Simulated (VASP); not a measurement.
# AlAs in VASP: further runs

AlAs is run at these levels: PBE+D3(BJ); tasks: single point.

All numbers are computed with VASP 6.6.1; they aren't measurements. Logs are shortened: lines on timing, memory, paths and dates and some standing lists are left out, and cuts for length are marked.

## 1. The cell of the first run

The cell holds a slab with vacuum, 4 atoms: a = 4.038 Å, b = 4.038 Å, c = 18.417 Å, α = 90.00°, β = 90.00°, γ = 120.00°.

## 2. Single point, PBE+D3(BJ) (layers slid over each other)

The input, INCAR:

```
PREC = Accurate ; ENCUT = 400
EDIFF = 1E-6 ; ISMEAR = 0
SIGMA = 0.05 ; LREAL = F
LASPH = T ; NELM = 120
ALGO = Normal ; ISIF = 2
LWAVE = F ; LCHARG = F
LDIPOL = T ; IDIPOL = 3
DIPOL = 0.5 0.5 0.358 ; GGA = PE
IVDW = 12 ; NBANDS = 16
GGA_COMPAT = F ; NELMDL = -8
```

The input, KPOINTS:

```
Automatic mesh
0
Gamma
  9 9 1
```

The input, POSCAR:

```
AlAs
1.0
    4.0381638309      0.0000000000      0.0000000000
   -2.0190819154      3.4971524622      0.0000000000
    0.0000000000      0.0000000000     18.4172773539
Al As
2 2
Direct
    0.3333333333      0.6666666667      0.2692384212
    0.7777777778      0.2222222222      0.4716917266
    0.6666666667      0.3333333333      0.2443357894
    1.1111111111     -0.1111111111      0.4467890948
```

Potentials or basis: VASP PAW PBE potentials, release 64 (Al, As).

The run is started by

```sh
> cat potpaw_PBE.64/Al/POTCAR potpaw_PBE.64/As/POTCAR > POTCAR
> mpirun -np 1 vasp_std > vasp.out
```

OUTCAR:

```text
PREC = Accurate
   ENCUT = 400
   EDIFF = 1E-6
   ISMEAR = 0
   LREAL = F
   LASPH = T
   NELM = 120
   ISIF = 2
   GGA = PE
   IVDW = 12
   NELMDL = -8
 IVDW          = 12

 ion  position               nearest neighbor table
   1  0.333  0.667  0.269-   3 2.38   3 2.38   3 2.38
   2  0.778  0.222  0.472-   4 2.38   4 2.38   4 2.38
   3  0.667  0.333  0.244-   1 2.38   1 2.38   1 2.38
   4  0.111  0.889  0.447-   2 2.38   2 2.38   2 2.38

  LATTYP: Found a hexagonal cell.
 ALAT       =     4.0381638309
 C/A-ratio  =     4.5608048918

  Lattice vectors:

 A1 = (   4.0381638309,   0.0000000000,   0.0000000000)
 A2 = (  -2.0190819154,   3.4971524622,   0.0000000000)
 A3 = (   0.0000000000,   0.0000000000,  18.4172773539)

Analysis of symmetry for initial positions (statically):
=====================================================================
 Subroutine PRICEL returns:
 Original cell was already a primitive cell.

 Routine SETGRP: Setting up the symmetry group for a
 hexagonal supercell.

 Subroutine GETGRP returns: Found  2 space group operations
 (whereof  2 operations were pure point group operations)
 out of a pool of 24 trial point group operations.

The static configuration has the point symmetry C_1h.

Analysis of symmetry for dynamics (positions and initial velocities):
=====================================================================
 Subroutine PRICEL returns:
 Original cell was already a primitive cell.

 Routine SETGRP: Setting up the symmetry group for a
 hexagonal supercell.

 Subroutine GETGRP returns: Found  2 space group operations
 (whereof  2 operations were pure point group operations)
 out of a pool of 24 trial point group operations.

The dynamic configuration has the point symmetry C_1h.

 Subroutine INISYM returns: Found  2 space group operations
 (whereof  2 operations are pure point group operations),
 and found     1 'primitive' translations

----------------------------------------------------------------------------------------

                                     Primitive cell

  volume of cell :     260.0902

  direct lattice vectors                    reciprocal lattice vectors
     4.038163831  0.000000000  0.000000000     0.247637303  0.142973464  0.000000000
    -2.019081915  3.497152462  0.000000000     0.000000000  0.285946927  0.000000000
     0.000000000  0.000000000 18.417277354     0.000000000  0.000000000  0.054296842

  length of vectors
     4.038163831  4.038163831 18.417277354     0.285946927  0.285946927  0.054296842

  position of ions in fractional coordinates (direct lattice)
     0.333333333  0.666666667  0.269238421
     0.777777778  0.222222222  0.471691727
     0.666666667  0.333333333  0.244335789
     0.111111111  0.888888889  0.446789095

  ion indices of the primitive-cell ions
   primitive index   ion index
                 1           1
                 2           2
                 3           3
                 4           4

----------------------------------------------------------------------------------------

 KPOINTS: Automatic mesh

Automatic generation of k-mesh.
 Grid dimensions read from file:
 generate k-points for:    9    9    1

 Generating k-lattice:

  Cartesian coordinates                     Fractional coordinates (reciprocal lattice)
     0.027515256  0.015885940  0.000000000     0.111111111  0.000000000  0.000000000
     0.000000000  0.031771881  0.000000000     0.000000000  0.111111111  0.000000000
     0.000000000  0.000000000  0.054296842     0.000000000  0.000000000  1.000000000

  Length of vectors
     0.031771881  0.031771881  0.054296842

  Shift w.r.t. Gamma in fractional coordinates (k-lattice)
     0.000000000  0.000000000  0.000000000

 Subroutine IBZKPT returns following result:
 ===========================================

 Found     25 irreducible k-points:

 Following reciprocal coordinates:
            Coordinates               Weight
  0.000000  0.000000  0.000000      1.000000
  0.111111 -0.000000  0.000000      4.000000
 -0.111111  0.111111  0.000000      2.000000
  0.222222 -0.000000  0.000000      4.000000
 -0.222222  0.222222  0.000000      2.000000
  0.333333  0.000000  0.000000      4.000000
[... 16 lines left out ...]
 -0.222222 -0.444444  0.000000      4.000000
  0.444444  0.333333  0.000000      4.000000
   k-points           NKPTS =     25   k-points in BZ     NKDIM =     25   number of bands    NBANDS=     16
   number of dos      NEDOS =    301   number of ions     NIONS =      4
   total plane-waves  NPLWV =  94080
   dimension x,y,z NGX =    28 NGY =   28 NGZ =  120
   dimension x,y,z NGXF=    56 NGYF=   56 NGZF=  240
   ions per type =               2   2
   NGX,Y,Z   is equivalent  to a cutoff of  11.53, 11.53, 10.83 a.u.
   NGXF,Y,Z  is equivalent  to a cutoff of  23.05, 23.05, 21.66 a.u.
 SYSTEM =  unknown system
   PREC   = accura    normal or accurate (medium, high low for compatibility)
   ISTART =      0    job   : 0-new  1-cont  2-samecut
   ICHARG =      2    charge: 1-file 2-atom 10-const
   ISPIN  =      1    spin polarized calculation?
   LNONCOLLINEAR =      F non collinear calculations
   LSORBIT =      F    spin-orbit coupling
   LASPH  =      T    aspherical Exc in radial PAW
   ENCUT  =  400.0 eV  29.40 Ry    5.42 a.u.   6.59  6.59 30.03*2*pi/ulx,y,z
   NELM   =    120;   NELMIN=  2; NELMDL= -8     # of ELM steps
   EDIFF  = 0.1E-05   stopping-criterion for ELM
   LREAL  =      F    real-space projection
   EDIFFG = 0.1E-04   stopping-criterion for IOM
   NSW    =      0    number of steps for IOM
   IBRION =     -1    ionic relax: 0-MD 1-quasi-New 2-CG
   NFREE  =      0    steps in history (QN), initial steepest desc. (CG)
   ISIF   =      2    stress and relaxation
   ISYM   =      2    0-nonsym 1-usesym 2-fastsym
   POTIM  = 0.5000    time-step for ionic-motion
   TEBEG  =    0.0;   TEEND  =   0.0 temperature during run
   PSTRESS=    0.0 pullay stress
   NELECT =      16.0000    total number of electrons
   NUPDOWN=      -1.0000    fix difference up-down
   EMIN   =  10.00;   EMAX   =-10.00  energy-range for DOS
   EFERMI =   0.00;   METHOD = LEGACY
   ISMEAR =     0;   SIGMA  =   0.05  broadening in eV -4-tet -1-fermi 0-gaus
   EFERMI_NEDOS =   21; number of points for ismear=-14 and -15
   IALGO  =     38    algorithm
   IMIX   =      4    mixing-type and parameters
     AMIX     =   0.40;   BMIX     =  1.00
     AMIX_MAG =   1.60;   BMIX_MAG =  1.00
  volume/ion in A,a.u.               =      65.02       438.79
  Fermi-wavevector in a.u.,A,eV,Ry     =   0.646259  1.221253  5.682489  0.417651
  Thomas-Fermi vector in A             =   1.714184
   LORBIT       =      0    0 simple, 1 ext, 2 COOP (PROOUT), +10 PAW based schemes
   GGA     = PE    functional components
   LHFCALC =     F    Hartree Fock is set to
   AEXX    =    0.0000 exact exchange contribution
   IVDW    =    12    specifies the selected vdW correction
   LEPSILON=     F    determine dielectric tensor
   LRPA    =     F    only Hartree local field effects (RPA)
 non-spin polarized calculation
 Gauss-broadening in eV      SIGMA  =   0.05
  energy-cutoff  :      400.00
  volume of cell :      260.09
 maximum number of plane-waves:      4789
   NGX = 13   NGY = 13   NGZ = 61

 number of electron      15.9999999 magnetization

 dipolmoment           0.000000      0.000000     -0.118112 electrons x Angstroem

 Free energy of the ion-electron system (eV)
  ---------------------------------------------------
  ext. energy  EPLUGINS =         0.00000000
  ---------------------------------------------------
  free energy    TOTEN  =       -16.80671189 eV

  energy without entropy =      -16.80671189  energy(sigma->0) =      -16.80671189

 E-fermi :  -1.4686     XC(G=0):  -4.0080

 val. band max:       -1.7085535959   @ k =   0.4444   0.4444   0.0000
 cond. band min:      -0.7369619590   @ k =  -0.4444   0.4444   0.0000
 fundamental gap:      0.9715916369
 Fermi energy:        -1.4685716205

 k-point     1 :       0.0000    0.0000    0.0000
  band No.  band energies     occupation
      1     -13.4164      2.00000
      2     -12.6045      2.00000
      3      -5.0816      2.00000
      4      -3.2983      2.00000
      5      -3.0429      2.00000
      6      -3.0350      2.00000
[... 8 lines left out ...]
     15       3.0530      0.00000
     16       3.0605      0.00000

 k-point     2 :       0.1111   -0.0000    0.0000
  band No.  band energies     occupation
      1     -13.3161      2.00000
      2     -12.5063      2.00000
      3      -4.9962      2.00000
      4      -4.0576      2.00000
      5      -3.2909      2.00000
      6      -3.1925      2.00000
[... 8 lines left out ...]
     15       3.0925      0.00000
     16       3.3172      0.00000

 k-point     3 :      -0.1111    0.1111    0.0000
  band No.  band energies     occupation
      1     -13.3161      2.00000
      2     -12.5059      2.00000
      3      -4.9841      2.00000
      4      -4.0996      2.00000
      5      -3.2408      2.00000
      6      -3.2110      2.00000
[... 8 lines left out ...]
     15       3.0812      0.00000
     16       3.3708      0.00000

 k-point     4 :       0.2222   -0.0000    0.0000
  band No.  band energies     occupation
      1     -13.0345      2.00000
      2     -12.2315      2.00000
      3      -5.5529      2.00000
      4      -4.9531      2.00000
      5      -4.2343      2.00000
      6      -3.5850      2.00000
[... 8 lines left out ...]
     15       3.7682      0.00000
     16       3.8297      0.00000
[... 324 lines left out ...]
 k-point    22 :       0.3333    0.2222    0.0000
  band No.  band energies     occupation
      1     -12.1870      2.00000
      2     -11.4180      2.00000
      3      -7.3995      2.00000
      4      -6.6770      2.00000
      5      -5.3700      2.00000
      6      -4.5989      2.00000
[... 8 lines left out ...]
     15       4.5141      0.00000
     16       4.9522      0.00000

 k-point    23 :      -0.2222   -0.4444    0.0000
  band No.  band energies     occupation
      1     -12.1875      2.00000
      2     -11.4152      2.00000
      3      -7.4099      2.00000
      4      -6.6780      2.00000
      5      -5.3520      2.00000
      6      -4.6034      2.00000
[... 8 lines left out ...]
     15       4.3679      0.00000
     16       4.7960      0.00000

 k-point    24 :       0.4444    0.3333    0.0000
  band No.  band energies     occupation
      1     -12.1887      2.00000
      2     -11.4102      2.00000
      3      -7.4381      2.00000
      4      -6.6533      2.00000
      5      -5.3440      2.00000
      6      -4.6154      2.00000
[... 8 lines left out ...]
     15       4.4221      0.00000
     16       4.7942      0.00000

 [... further k-points ...]

------------------------ aborting loop because EDIFF is reached ----------------------------------------

 vacuum level on the upper side and lower side of the slab       (xc-potential included)        -0.748         0.710

 Edisp (eV)   -0.77890

 E8    (eV) :    -0.3535

  FORCE on cell =-STRESS in cart. coord.  units (eV):
  Direction    XX          YY          ZZ          XY          YZ          ZX
  --------------------------------------------------------------------------------------
  -------------------------------------------------------------------------------------
  Total      -0.03409     0.29070    -0.42313     0.28128    -0.05038     0.08726
  in kB      -0.21003     1.79072    -2.60652     1.73270    -0.31033     0.53751
  external pressure =       -0.34 kB  Pullay stress =        0.00 kB

 VOLUME and BASIS-vectors are now :
 -----------------------------------------------------------------------------
  energy-cutoff  :      400.00
  volume of cell :      260.09
      direct lattice vectors                 reciprocal lattice vectors
     4.038163831  0.000000000  0.000000000     0.247637303  0.142973464  0.000000000
    -2.019081915  3.497152462  0.000000000     0.000000000  0.285946927  0.000000000
     0.000000000  0.000000000 18.417277354     0.000000000  0.000000000  0.054296842

 POSITION                                       TOTAL-FORCE (eV/Angst)
 -----------------------------------------------------------------------------------
     -0.00000      2.33143      4.95864        -0.083428      0.048167      0.189181
      2.69211      0.77714      8.68728        -0.039188      0.022625     -0.059146
      2.01908      1.16572      4.50000         0.044934     -0.025943     -0.064161
     -1.34605      3.10858      8.22864         0.077682     -0.044850     -0.065875
 -----------------------------------------------------------------------------------
    total drift:                               -0.000056      0.000032     -0.000078

  FREE ENERGIE OF THE ION-ELECTRON SYSTEM (eV)
  ---------------------------------------------------
  free  energy   TOTEN  =       -17.5856097121 eV

  energy  without entropy=      -17.5856097121  energy(sigma->0) =      -17.58560971

 vacuum level on the upper side and lower side of the slab         2.364         3.879
```

Run time: 2.8 min. Hardware: 1 thread of Intel Xeon 8481C, shared host; peak memory 0.32 GiB.

What came out:

- Free energy: -17.5856 eV
- Largest force: 0.212 eV/Å
- Band gap on the k mesh: 0.97 eV (least direct gap 1.01 eV)
- Dispersion energy per atom: -0.195 eV

Forces in eV/Å, atoms in the order of the input:
```
Al  -0.083  0.048  0.189
Al  -0.039  0.023 -0.059
As   0.045 -0.026 -0.064
As   0.078 -0.045 -0.066
```

Caveat: the cell differs from its parent crystal (layers slid over each other).

## 3. Single point, PBE+D3(BJ) (layers slid over each other)

The input, INCAR:

```
  PREC = Accurate
  ENCUT = 400
  EDIFF = 1E-6
  ISMEAR = 0
  SIGMA = 0.05
  LREAL = False
  LASPH = True
  NELM = 120
  ALGO = Normal
  ISIF = 2
  LWAVE = False
  LCHARG = False
  LDIPOL = True
  IDIPOL = 3
  DIPOL = 0.5 0.5 0.380
  GGA = PE
  IVDW = 12
  NBANDS = 16
  GGA_COMPAT = False
  NELMDL = -8
```

KPOINTS is that of step 2.

The input, POSCAR:

```
AlAs
1.0
    4.0381638309      0.0000000000      0.0000000000
   -2.0190819154      3.4971524622      0.0000000000
    0.0000000000      0.0000000000     18.4172773539
Al As
2 2
Direct
    0.3333333333      0.6666666667      0.2692384212
    0.7777777778      0.2222222222      0.5151292002
    0.6666666667      0.3333333333      0.2443357894
    1.1111111111     -0.1111111111      0.4902265684
```

Potentials or basis: VASP PAW PBE potentials, release 64 (Al, As).

The run is started by

```sh
> cat potpaw_PBE.64/Al/POTCAR potpaw_PBE.64/As/POTCAR > POTCAR
> mpirun -np 1 vasp_std > vasp.out
```

It took 1.7 min on 1 thread of Intel Xeon 8481C, shared host; peak memory 0.32 GiB.

Results (log left out):

```
Free energy                : -17.4634 eV
Largest force              : 0.113 eV/Å
Band gap on the k mesh     : 1.04 eV (least direct gap 1.38 eV)
Dispersion energy per atom : -0.169 eV
```

Forces on the atoms (eV/Å):
```
Al  -0.017  0.010  0.111
Al  -0.011  0.006 -0.052
As   0.009 -0.005  0.031
As   0.018 -0.011 -0.090
```

Levels at points of the mesh, in eV from the valence-band top:
```tsv
k point	band 5	band 6	band 7	band 8	band 9	band 10	band 11	band 12
(0.00, 0.00, 0.00)	-1.30	-1.29	-0.51	-0.51	1.04	1.90	2.99	4.01
```

Caveat: the cell differs from its parent crystal (layers slid over each other).
